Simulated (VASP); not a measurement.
Here is a VASP 6.6.1 calculation.

The input INCAR:

```
SYSTEM = SiO2
PREC = Accurate ; ENCUT = 520
EDIFF = 1E-7 ; ISMEAR = 0
SIGMA = 0.1 ; LREAL = .False.
LASPH = .True. ; NELM = 80
ALGO = Normal ; ISIF = 2
LWAVE = .False. ; LCHARG = .False.
GGA = PE ; NBANDS = 44
```

The input KPOINTS:

```
Automatic mesh
0
Gamma
  4 4 4
  0 0 0
```

Contents of POSCAR:

```
SiO2
1.0
   -0.0289714394      3.5650399294      3.6149134283
    3.6117179545      3.5636621325     -0.0261584515
   -3.6414032836      7.1835754120     -3.6370040193
Si O
4 8
Direct
    0.3997448833      0.3503822233      0.8748527651
    0.8506632331      0.8999006829      0.3748171286
    0.0196792746     -0.0203577644      0.9999676056
    0.4799207835      0.5199918541      0.5000384710
    0.6982779274      0.0758855290      0.9473896115
    0.1310868967      0.7530899662      0.4731510886
    0.1583556389      0.2157598987      0.8913531312
    0.7172009959      0.6573301424      0.3916414140
    0.2523072613      0.6298029949      0.9742095278
    0.5761609150      0.1976110012      0.4482663009
    0.4969159220      0.4718594674      0.6872622237
    0.9696862683      0.9987440044      0.1870507320
```

Potentials or basis: VASP PAW PBE potentials, release 64 (Si, O).

Command:

```console
$ cat potpaw_PBE.64/Si/POTCAR potpaw_PBE.64/O/POTCAR > POTCAR
$ mpirun -np 1 vasp_std > vasp.out
```

Task: What does it give for the band gap on the k mesh?

Result: 5.56 eV (least direct gap 5.59 eV).

Task: Predict the largest force.

Result: 0.008 eV/Å.

Task: What does it give for the pressure?

Result: 0.0 GPa.

Forces on the atoms (eV/Å):
```
Si   0.001  0.005  0.006
Si   0.005  0.005  0.001
Si  -0.007  0.001  0.000
Si   0.002  0.000 -0.008
O    0.000  0.002  0.000
O    0.001 -0.004  0.003
O   -0.001  0.001  0.000
O    0.000  0.001 -0.002
O    0.003 -0.004  0.002
O    0.001  0.001  0.001
O   -0.003 -0.004 -0.001
O   -0.002 -0.003 -0.002
```

A k mesh can miss the band edges.

The PBE single point behind this (12 atoms in its input) took 5 min of wall time on one MPI rank of Intel Xeon Platinum 8375C (Ice Lake). The host was shared with other jobs, which can slow a run.
